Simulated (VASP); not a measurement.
Here is a VASP 6.6.1 calculation.

Contents of INCAR:

```
SYSTEM = Si2Ni
  PREC = Accurate
  ENCUT = 520
  EDIFF = 1E-7
  ISMEAR = 0
  SIGMA = 0.1
  LREAL = .False.
  LASPH = .True.
  NELM = 60
  ALGO = Normal
  ISIF = 2
  LWAVE = .False.
  LCHARG = .False.
  GGA = PE
  NBANDS = 27
```

File KPOINTS:

```
Automatic mesh
0
Gamma
  4 4 6
  0 0 0
```

Contents of POSCAR:

```
Si2Ni
1.0
    5.5578406447      0.0000000000      0.0000000000
    0.0000000000      5.6135285688      0.0000000000
    0.0000000000      0.0000000000      2.6372416704
Si Ni
4 2
Direct
    0.1783171535      0.3794324718      0.0000000000
    0.8216828465      0.6205675282      0.0000000000
    0.6783171535      0.1205675282      0.5000000000
    0.3216828465      0.8794324718      0.5000000000
    0.0000000000      0.0000000000      0.0000000000
    0.5000000000      0.5000000000      0.5000000000
```

Potentials or basis: VASP PAW PBE potentials, release 64 (Si, Ni).

Command:

```console
$ cat potpaw_PBE.64/Si/POTCAR potpaw_PBE.64/Ni/POTCAR > POTCAR
$ mpirun -np 1 vasp_std > vasp.out
```

Problem. Predict the band gap on the k mesh.

Solution. Zero (bands 18 and 19 overlap by 0.94 eV).

Problem. Estimate the pressure.

Solution. 0.0 GPa.

Problem. What does it give for the largest force?

Solution. 0.005 eV/Å.

Forces on the atoms (eV/Å):
```
Si  -0.005 -0.002  0.000
Si   0.005  0.002  0.000
Si  -0.005  0.002  0.000
Si   0.005 -0.002  0.000
Ni   0.000  0.000  0.000
Ni   0.000  0.000  0.000
```

Caveat: the k points lie up to 0.40 Å⁻¹ apart, too coarse for converged energies and pressures of a metal. Spin polarisation is off, so any magnetic state and its effect on volume and gap are missing.

The PBE single point behind this (6 atoms in its input) needed 34 s (wall time) on one MPI rank of Intel Xeon 6975P-C (Granite Rapids). The host was shared, so the time is rough.
